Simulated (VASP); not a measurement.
## NaW: single point with PBE

The system is NaW.

```
Na W
1.0
     2.61076    0.00000    0.00000
     0.00000    2.61076    0.00000
     0.00000    0.00000    5.96691
Na W
1 1
Direct
  0.50000 0.50000 0.00000
  0.50000 0.50000 0.50000
```

The cell was generated, and may not be a known phase.

```json
{"Program": "VASP 6.6.1", "Task": "single point", "Functional": "PBE", "Potentials or basis": "VASP PAW PBE potentials, release 64 (Na_pv, W_sv)", "Cutoff": "520 eV", "k mesh": "22 × 22 × 10", "Occupations": "gaussian, width 0.1 eV", "Spin": "no spin polarisation", "Dipole correction": "no", "Further INCAR settings": "ALGO = Fast; EDIFF = 1e-07; NBANDS = 18"}
```

```json
{"Pressure": "0.2 GPa", "Band gap on the k mesh": "zero (an odd number of electrons rules out a gap without spin polarisation)"}
```

Stress tensor (GPa, compression positive):
```
0.32 0.00 0.00
0.00 0.32 0.00
0.00 0.00 0.01
```

Levels at points of the mesh, in eV from the Fermi level:
```
           k point  band 6  band 7  band 8  band 9  band 10  band 11  band 12  band 13  band 14  band 15
(0.00, 0.00, 0.00)  -25.00  -25.00   -6.78   -3.58    -3.40    -0.86     1.81     3.19     3.19     5.46
(0.50, 0.00, 0.00)  -25.00  -24.96   -3.37   -2.94    -0.67     0.34     1.74     3.85     4.47     4.53
(0.50, 0.50, 0.00)  -25.38  -24.94   -4.53   -1.26    -1.26     1.35     5.87     5.93     5.93     8.15
(0.00, 0.00, 0.50)  -25.00  -25.00   -6.53   -3.58    -3.39    -2.23     3.19     3.19     4.54     5.46
(0.50, 0.00, 0.50)  -25.00  -24.96   -3.33   -3.04    -0.21     1.05     1.74     2.59     3.32     3.86
(0.50, 0.50, 0.50)  -25.38  -24.94   -4.52   -1.27    -1.27     1.53     5.29     6.65     6.65     8.15
```

Wall time 120 s on 1 thread of Intel(R) Xeon(R) 6975P-C (Granite Rapids), with other jobs on the host, peak memory 0.41 GiB.

Caveat: spin-orbit coupling is left out, which moves the levels of the heavy elements.
